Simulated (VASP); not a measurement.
A run of VASP 6.6.1:

File INCAR:

```
PREC = Accurate ; ENCUT = 520
EDIFF = 1E-6 ; ISMEAR = 0
SIGMA = 0.04 ; LREAL = False
LASPH = True ; NELM = 120
ALGO = Normal ; ISIF = 2
LWAVE = False ; LCHARG = False
LDIPOL = True ; IDIPOL = 3
DIPOL = 0.5 0.5 0.632 ; GGA = PS
IVDW = 12 ; NBANDS = 26
GGA_COMPAT = False ; NELMDL = -8
```

File KPOINTS:

```
Automatic mesh
0
Gamma
  9 9 1
```

Contents of POSCAR:

```
C
1.0
   -0.0000000284      4.9352516819      0.0000000000
   -4.2740533164     -2.4676258655      0.0000000000
    0.0000000000      0.0000000000     21.4196885984
C
8
Direct
    0.8341201514      0.3348241815      0.6304272600
    0.8340373634      0.8325465152      0.6304272600
    0.3333333333      0.3333333333      0.6355726476
    0.3318424851      0.8326293032      0.6304272600
    0.0014908482      0.1674534848      0.6304272600
    0.0000000000      0.6666666667      0.6355726476
    0.4992131819      0.1673706968      0.6304272600
    0.4992959699      0.6651758185      0.6304272600
```

Potentials or basis: VASP PAW PBE potentials, release 64 (C).

Run with:

```bash
$ cat potpaw_PBE.64/C/POTCAR > POTCAR
$ mpirun -np 1 vasp_std > vasp.out
```

Hardware: 1 thread of Intel Xeon 8481C, with other jobs on the host.

**Question.** How long does it take, and how much memory?

**Answer.** Run time: 2.5 min on 1 thread of Intel Xeon 8481C, with other jobs on the host, peak memory 0.58 GiB. Counts: scf iterations 23, k points 12.
